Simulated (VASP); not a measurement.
# Te (P3_121) in VASP: a series of runs

Te is run at these levels: PBE; tasks: single point.

All numbers are computed with VASP 6.6.1; they aren't measurements. Logs are shortened: lines on timing, memory, paths and dates and some standing lists are left out, and cuts for length are marked.

## Step 1: The cell of the first run

It takes space group P3_121 (No. 152, trigonal). The conventional cell has a = 4.493 Å, b = 4.493 Å, c = 5.976 Å, α = 90.00°, β = 90.00°, γ = 120.00°. Within 3.8 Å of Te (site symmetry 2) lie 6 Te at 2.89 to 3.50 Å.

## Step 2: Single point, PBE

INCAR reads:

```
SYSTEM = Te
ALGO = Normal
EDIFF = 1E-6
ENCUT = 500
GGA = PE
GGA_COMPAT = .FALSE.
ISIF = 2
ISMEAR = -1
LASPH = .TRUE.
LCHARG = .TRUE.
LELF = .TRUE.
LREAL = .FALSE.
LVHAR = .TRUE.
LWAVE = .FALSE.
NBANDS = 16
NELM = 120
PREC = Accurate
SIGMA = 0.15
```

KPOINTS reads:

```
k-points
0
G
  8 8 5
  0 0 0
```

POSCAR reads:

```
Te
1.0
    4.4932443129      0.0000000000      0.0000000000
   -2.2466221564      3.8912665970      0.0000000000
    0.0000000000      0.0000000000      5.9761965221
Te
3
Direct
    0.2690000000      0.0000000000      0.3333333333
    0.0000000000      0.2690000000      0.6666666667
    0.7310000000      0.7310000000      0.0000000000
```

Potentials or basis: VASP PAW PBE potentials, release 64 (Te).

On the command line:

```console
$ cat potpaw_PBE.64/Te/POTCAR > POTCAR
$ mpirun -np 1 vasp_std > vasp.out
```

OUTCAR:

```text
SYSTEM = Te
   EDIFF = 1E-6
   ENCUT = 500
   GGA = PE
   ISIF = 2
   ISMEAR = -1
   LASPH = .TRUE.
   LREAL = .FALSE.
   NELM = 120
   PREC = Accurate

 ion  position               nearest neighbor table
   1  0.269  0.000  0.333-   3 2.89   2 2.89   3 3.50   2 3.50   3 3.50   2 3.50
   2  0.000  0.269  0.667-   1 2.89   3 2.89   1 3.50   3 3.50   3 3.50   1 3.50
   3  0.731  0.731  0.000-   1 2.89   2 2.89   1 3.50   2 3.50   2 3.50   1 3.50

  LATTYP: Found a hexagonal cell.
 ALAT       =     4.4932443129
 C/A-ratio  =     1.3300404131

  Lattice vectors:

 A1 = (   4.4932443129,   0.0000000000,   0.0000000000)
 A2 = (  -2.2466221564,   3.8912665970,   0.0000000000)
 A3 = (   0.0000000000,   0.0000000000,   5.9761965221)

Analysis of symmetry for initial positions (statically):
=====================================================================
 Subroutine PRICEL returns:
 Original cell was already a primitive cell.

 Routine SETGRP: Setting up the symmetry group for a
 hexagonal supercell.

 Subroutine GETGRP returns: Found  6 space group operations
 (whereof  2 operations were pure point group operations)
 out of a pool of 24 trial point group operations.

The static configuration has the point symmetry C_2 .
 The point group associated with its full space group is D_3 .

Analysis of symmetry for dynamics (positions and initial velocities):
=====================================================================
 Subroutine PRICEL returns:
 Original cell was already a primitive cell.

 Routine SETGRP: Setting up the symmetry group for a
 hexagonal supercell.

 Subroutine GETGRP returns: Found  6 space group operations
 (whereof  2 operations were pure point group operations)
 out of a pool of 24 trial point group operations.

The dynamic configuration has the point symmetry C_2 .
 The point group associated with its full space group is D_3 .

 Subroutine INISYM returns: Found  6 space group operations
 (whereof  2 operations are pure point group operations),
 and found     1 'primitive' translations

----------------------------------------------------------------------------------------

                                     Primitive cell

  volume of cell :     104.4903

  direct lattice vectors                    reciprocal lattice vectors
     4.493244313  0.000000000  0.000000000     0.222556338  0.128492867  0.000000000
    -2.246622156  3.891266597  0.000000000     0.000000000  0.256985733  0.000000000
     0.000000000  0.000000000  5.976196522     0.000000000  0.000000000  0.167330508

  length of vectors
     4.493244313  4.493246804  5.976196522     0.256985876  0.256985733  0.167330508

  position of ions in fractional coordinates (direct lattice)
     0.269000000  0.000000000  0.333333333
     0.000000000  0.269000000  0.666666667
     0.731000000  0.731000000  0.000000000

  ion indices of the primitive-cell ions
   primitive index   ion index
                 1           1
                 2           2
                 3           3

----------------------------------------------------------------------------------------

 KPOINTS: k-points

Automatic generation of k-mesh.
 Grid dimensions read from file:
 generate k-points for:    8    8    5

 Generating k-lattice:

  Cartesian coordinates                     Fractional coordinates (reciprocal lattice)
     0.027819542  0.016061608  0.000000000     0.125000000  0.000000000  0.000000000
     0.000000000  0.032123217  0.000000000     0.000000000  0.125000000  0.000000000
     0.000000000  0.000000000  0.033466102     0.000000000  0.000000000  0.200000000

  Length of vectors
     0.032123234  0.032123217  0.033466102

  Shift w.r.t. Gamma in fractional coordinates (k-lattice)
     0.000000000  0.000000000  0.000000000

 Subroutine IBZKPT returns following result:
 ===========================================

 Found     40 irreducible k-points:

 Following reciprocal coordinates:
            Coordinates               Weight
  0.000000  0.000000  0.000000      1.000000
  0.125000  0.000000  0.000000      6.000000
  0.250000  0.000000  0.000000      6.000000
  0.375000  0.000000  0.000000      6.000000
  0.500000  0.000000  0.000000      3.000000
  0.125000  0.125000  0.000000      6.000000
[... 16 lines left out ...]
 -0.125000  0.500000  0.200000     12.000000
  0.250000  0.250000  0.200000     12.000000
 [... further k-points ...]
   k-points           NKPTS =     40   k-points in BZ     NKDIM =     40   number of bands    NBANDS=     16
   number of dos      NEDOS =    301   number of ions     NIONS =      3
   total plane-waves  NPLWV =  62208
   dimension x,y,z NGX =    36 NGY =   36 NGZ =   48
   dimension x,y,z NGXF=    72 NGYF=   72 NGZF=   96
   ions per type =               3
   NGX,Y,Z   is equivalent  to a cutoff of  13.32, 13.32, 13.35 a.u.
   NGXF,Y,Z  is equivalent  to a cutoff of  26.64, 26.64, 26.71 a.u.
 SYSTEM =  Te
   PREC   = accura    normal or accurate (medium, high low for compatibility)
   ISTART =      0    job   : 0-new  1-cont  2-samecut
   ICHARG =      2    charge: 1-file 2-atom 10-const
   ISPIN  =      1    spin polarized calculation?
   LNONCOLLINEAR =      F non collinear calculations
   LSORBIT =      F    spin-orbit coupling
   LASPH  =      T    aspherical Exc in radial PAW
   ENCUT  =  500.0 eV  36.75 Ry    6.06 a.u.   8.19  8.19 10.90*2*pi/ulx,y,z
   NELM   =    120;   NELMIN=  2; NELMDL= -5     # of ELM steps
   EDIFF  = 0.1E-05   stopping-criterion for ELM
   LREAL  =      F    real-space projection
   EDIFFG = 0.1E-04   stopping-criterion for IOM
   NSW    =      0    number of steps for IOM
   IBRION =     -1    ionic relax: 0-MD 1-quasi-New 2-CG
   NFREE  =      0    steps in history (QN), initial steepest desc. (CG)
   ISIF   =      2    stress and relaxation
   ISYM   =      2    0-nonsym 1-usesym 2-fastsym
   POTIM  = 0.5000    time-step for ionic-motion
   TEBEG  =    0.0;   TEEND  =   0.0 temperature during run
   PSTRESS=    0.0 pullay stress
   NELECT =      18.0000    total number of electrons
   NUPDOWN=      -1.0000    fix difference up-down
   EMIN   =  10.00;   EMAX   =-10.00  energy-range for DOS
   EFERMI =   0.00;   METHOD = LEGACY
   ISMEAR =    -1;   SIGMA  =   0.15  broadening in eV -4-tet -1-fermi 0-gaus
   EFERMI_NEDOS =   21; number of points for ismear=-14 and -15
   IALGO  =     38    algorithm
   IMIX   =      4    mixing-type and parameters
     AMIX     =   0.40;   BMIX     =  1.00
     AMIX_MAG =   1.60;   BMIX_MAG =  1.00
  volume/ion in A,a.u.               =      34.83       235.05
  Fermi-wavevector in a.u.,A,eV,Ry     =   0.910906  1.721363 11.289438  0.829750
  Thomas-Fermi vector in A             =   2.035123
   LORBIT       =      0    0 simple, 1 ext, 2 COOP (PROOUT), +10 PAW based schemes
   GGA     = PE    functional components
   LHFCALC =     F    Hartree Fock is set to
   AEXX    =    0.0000 exact exchange contribution
   IVDW    =     0    specifies the selected vdW correction
   LEPSILON=     F    determine dielectric tensor
   LRPA    =     F    only Hartree local field effects (RPA)
 non-spin polarized calculation
  energy-cutoff  :      500.00
  volume of cell :      104.49
 maximum number of plane-waves:      2674
 NGX is ok and might be reduce to    36

 number of electron      17.9999999 magnetization

 Free energy of the ion-electron system (eV)
  ---------------------------------------------------
  ext. energy  EPLUGINS =         0.00000000
  ---------------------------------------------------
  free energy    TOTEN  =        -9.43953929 eV

  energy without entropy =       -9.40555097  energy(sigma->0) =       -9.42254513

 E-fermi :   5.7620     XC(G=0):  -8.9589

 val. band max:        5.4239245299   @ k =   0.3750   0.2500   0.4000
 cond. band min:       6.0917317214   @ k =   0.0000   0.0000   0.4000
 fundamental gap:      0.6678071915
 Fermi energy:         5.7619911016

 k-point     1 :       0.0000    0.0000    0.0000
  band No.  band energies     occupation
      1      -7.7953      2.00000
      2      -4.6202      2.00000
      3      -4.6202      2.00000
      4       2.6634      2.00000
      5       2.9207      2.00000
      6       2.9207      2.00000
[... 8 lines left out ...]
     15      11.5452      0.00000
     16      11.9271      0.00000

 k-point     2 :       0.1250    0.0000    0.0000
  band No.  band energies     occupation
      1      -7.6938      2.00000
      2      -4.6542      2.00000
      3      -4.5954      2.00000
      4       1.9487      2.00000
      5       2.4503      2.00000
      6       2.7317      2.00000
[... 8 lines left out ...]
     15      11.7301      0.00000
     16      12.0077      0.00000

 k-point     3 :       0.2500    0.0000    0.0000
  band No.  band energies     occupation
      1      -7.4079      2.00000
      2      -4.8084      2.00000
      3      -4.5292      2.00000
      4       1.1771      2.00000
      5       1.8513      2.00000
      6       2.3443      2.00000
[... 8 lines left out ...]
     15      12.0908      0.00000
     16      12.7706      0.00000

 k-point     4 :       0.3750    0.0000    0.0000
  band No.  band energies     occupation
      1      -7.0188      2.00000
      2      -5.1186      2.00000
      3      -4.4551      2.00000
      4       0.9203      2.00000
      5       1.4458      2.00000
      6       2.0775      2.00000
[... 8 lines left out ...]
     15      13.1017      0.00000
     16      13.8123      0.00000

 k-point     5 :       0.5000    0.0000    0.0000
  band No.  band energies     occupation
      1      -6.7887      2.00000
      2      -5.3329      2.00000
      3      -4.4220      2.00000
      4       0.9398      2.00000
      5       1.3492      2.00000
      6       2.1523      2.00000
[... 8 lines left out ...]
     15      14.1879      0.00000
     16      14.5202      0.00000

 k-point     6 :       0.1250    0.1250    0.0000
  band No.  band energies     occupation
      1      -7.4995      2.00000
      2      -4.7259      2.00000
      3      -4.5749      2.00000
      4       1.4275      2.00000
      5       1.7233      2.00000
      6       2.7951      2.00000
[... 8 lines left out ...]
     15      12.0813      0.00000
     16      12.4995      0.00000
[... 267 lines left out ...]
 k-point    21 :      -0.1250    0.3750    0.2000
  band No.  band energies     occupation
      1      -7.0271      2.00000
      2      -5.5043      2.00000
      3      -4.0747      2.00000
      4       0.7974      2.00000
      5       1.4460      2.00000
      6       2.3307      2.00000
[... 8 lines left out ...]
     15      12.7756      0.00000
     16      13.5216      0.00000

 k-point    22 :       0.3750    0.1250    0.2000
  band No.  band energies     occupation
      1      -6.7146      2.00000
      2      -5.4055      2.00000
      3      -4.4817      2.00000
      4       0.9473      2.00000
      5       1.1605      2.00000
      6       2.2521      2.00000
[... 8 lines left out ...]
     15      12.8943      0.00000
     16      13.4647      0.00000

 k-point    23 :      -0.1250    0.5000    0.2000
  band No.  band energies     occupation
      1      -6.6950      2.00000
      2      -5.5135      2.00000
      3      -4.3479      2.00000
      4       0.6096      2.00000
      5       1.2019      2.00000
      6       2.1703      2.00000
[... 8 lines left out ...]
     15      12.9756      0.00000
     16      14.2185      0.00000

 k-point    24 :       0.2500    0.2500    0.2000
  band No.  band energies     occupation
      1      -6.7201      2.00000
      2      -5.4156      2.00000
      3      -4.4443      2.00000
      4       0.7265      2.00000
      5       1.3551      2.00000
      6       2.1975      2.00000
[... 8 lines left out ...]
     15      13.1309      0.00000
     16      13.4694      0.00000

 [... further k-points ...]

------------------------ aborting loop because EDIFF is reached ----------------------------------------

  FORCE on cell =-STRESS in cart. coord.  units (eV):
  Direction    XX          YY          ZZ          XY          YZ          ZX
  --------------------------------------------------------------------------------------
  -------------------------------------------------------------------------------------
  Total        0.1537152      0.1537154      0.0720329      0.0000000      0.0000000     -0.0000000
  in kB        2.3569564      2.3569599      1.1044997      0.0000000      0.0000000     -0.0000000
  external PRESSURE =       1.9394720 kB  Pullay stress =       0.0000000 kB

 VOLUME and BASIS-vectors are now :
 -----------------------------------------------------------------------------
  energy-cutoff  :      500.00
  volume of cell :      104.49
      direct lattice vectors                 reciprocal lattice vectors
     4.493244313  0.000000000  0.000000000     0.222556338  0.128492867  0.000000000
    -2.246622156  3.891266597  0.000000000     0.000000000  0.256985733  0.000000000
     0.000000000  0.000000000  5.976196522     0.000000000  0.000000000  0.167330508

 POSITION                                       TOTAL-FORCE (eV/Angst)
 -----------------------------------------------------------------------------------
      1.20868      0.00000      1.99207         0.046552      0.000000     -0.000000
     -0.60434      1.04675      3.98413        -0.023276      0.040316      0.000000
      1.64228      2.84452      0.00000        -0.023276     -0.040316      0.000000
 -----------------------------------------------------------------------------------
    total drift:                               -0.000000     -0.000000      0.000000

  FREE ENERGIE OF THE ION-ELECTRON SYSTEM (eV)
  ---------------------------------------------------
  free  energy   TOTEN  =        -9.4395392859 eV

  energy  without entropy=       -9.4055509678  energy(sigma->0) =       -9.42254513
```

Wall time 77 s (1 thread of Intel Xeon (Emerald Rapids), shared host); peak memory 0.25 GiB.

What came out:

```yaml
Free_energy: -9.4395 eV
Pressure: 0.2 GPa
Largest_force: 0.047 eV/Å
Band_gap_on_the_k_mesh: 0.67 eV (least direct gap 0.86 eV)
```

Forces on the atoms (eV/Å):
```
Te   0.047  0.000  0.000
Te  -0.023  0.040  0.000
Te  -0.023 -0.040  0.000
```

Caveat: spin-orbit coupling is left out, which moves the levels of the heavy elements.

## Step 3: Single point, PBE

This run uses another cell than the first one, of 35.73 Å³/atom.

INCAR reads:

```
SYSTEM = Te
ALGO = Normal
EDIFF = 1E-6
ENCUT = 500
GGA = PE
GGA_COMPAT = .False.
ISIF = 2
ISMEAR = -1
LASPH = .True.
LCHARG = .False.
LREAL = .False.
LWAVE = .False.
NBANDS = 16
NELM = 120
PREC = Accurate
SIGMA = 0.15
```

KPOINTS reads:

```
k-points
0
Gamma
  8 8 5
  0 0 0
```

POSCAR reads:

```
Te
1.0
    4.5318148201      0.0000000000      0.0000000000
   -2.2659074101      3.9246696608      0.0000000000
    0.0000000000      0.0000000000      6.0274968555
Te
3
Direct
    0.2690000000      0.0000000000      0.3333333333
    0.0000000000      0.2690000000      0.6666666667
    0.7310000000      0.7310000000      0.0000000000
```

Potentials or basis: VASP PAW PBE potentials, release 64 (Te).

On the command line:

```console
$ cat potpaw_PBE.64/Te/POTCAR > POTCAR
$ mpirun -np 1 vasp_std > vasp.out
```

OUTCAR:

```text
SYSTEM = Te
   EDIFF = 1E-6
   ENCUT = 500
   GGA = PE
   ISIF = 2
   ISMEAR = -1
   LASPH = .True.
   LREAL = .False.
   NELM = 120
   PREC = Accurate

 ion  position               nearest neighbor table
   1  0.269  0.000  0.333-   3 2.91   2 2.91   3 3.53   2 3.53   3 3.53   2 3.53
   2  0.000  0.269  0.667-   1 2.91   3 2.91   1 3.53   3 3.53   3 3.53   1 3.53
   3  0.731  0.731  0.000-   1 2.91   2 2.91   1 3.53   2 3.53   2 3.53   1 3.53

  LATTYP: Found a hexagonal cell.
 ALAT       =     4.5318148201
 C/A-ratio  =     1.3300404131

[... 650 lines left out ...]

  FORCE on cell =-STRESS in cart. coord.  units (eV):
  Direction    XX          YY          ZZ          XY          YZ          ZX
  --------------------------------------------------------------------------------------
  -------------------------------------------------------------------------------------
  Total       -0.4741648     -0.4741655     -0.8723289      0.0000000      0.0000000     -0.0000000
  in kB       -7.0864325     -7.0864430    -13.0370272      0.0000000      0.0000000     -0.0000000
  external PRESSURE =      -9.0699676 kB  Pullay stress =       0.0000000 kB

 VOLUME and BASIS-vectors are now :
 -----------------------------------------------------------------------------
  energy-cutoff  :      500.00
  volume of cell :      107.20
      direct lattice vectors                 reciprocal lattice vectors
     4.531814820  0.000000000  0.000000000     0.220662150  0.127399257  0.000000000
    -2.265907410  3.924669661  0.000000000     0.000000000  0.254798515  0.000000000
     0.000000000  0.000000000  6.027496855     0.000000000  0.000000000  0.165906350

 POSITION                                       TOTAL-FORCE (eV/Angst)
 -----------------------------------------------------------------------------------
      1.21906      0.00000      2.00917        -0.077757      0.000000     -0.000000
     -0.60953      1.05574      4.01833         0.038878     -0.067339     -0.000000
      1.65638      2.86893      0.00000         0.038878      0.067339      0.000000
 -----------------------------------------------------------------------------------
    total drift:                               -0.000000     -0.000000      0.000000

  FREE ENERGIE OF THE ION-ELECTRON SYSTEM (eV)
  ---------------------------------------------------
  free  energy   TOTEN  =        -9.4332540028 eV

  energy  without entropy=       -9.3972665735  energy(sigma->0) =       -9.41526029
```

stdout:

```text
POSCAR found type information on POSCAR Te
 POSCAR found :  1 types and       3 ions
 scaLAPACK will be used
 LDA part: xc-table for (Slater+PW92), standard interpolation
 POSCAR, INCAR and KPOINTS ok, starting setup
 FFT: planning ... GRIDC
 FFT: planning ... GRID_SOFT
 FFT: planning ... GRID
 WAVECAR not read
 entering main loop
```

Run time: 83 s. Hardware: 1 thread of Intel Xeon 8481C, shared host; peak memory 0.25 GiB.

Results:

```
Free energy            : -9.4333 eV
Pressure               : -0.9 GPa
Largest force          : 0.078 eV/Å
Band gap on the k mesh : 0.67 eV (least direct gap 0.84 eV)
```

Forces in eV/Å, atoms in the order of the input:
```
Te  -0.078  0.000  0.000
Te   0.039 -0.067  0.000
Te   0.039  0.067  0.000
```

Stress tensor (GPa, compression positive):
```
-0.71  0.00  0.00
 0.00 -0.71  0.00
 0.00  0.00 -1.30
```

Levels at points of the mesh, in eV from the valence-band top:
| k point | band 7 | band 8 | band 9 | band 10 | band 11 | band 12 |
| --- | --- | --- | --- | --- | --- | --- |
| (0.00, 0.00, 0.00) | -1.35 | -1.35 | -0.56 | 1.16 | 1.16 | 1.76 |
| (0.50, 0.00, 0.00) | -3.07 | -0.74 | -0.56 | 1.03 | 1.10 | 3.35 |

Caveat: spin-orbit coupling is left out, which moves the levels of the heavy elements. A k mesh can miss the band edges.
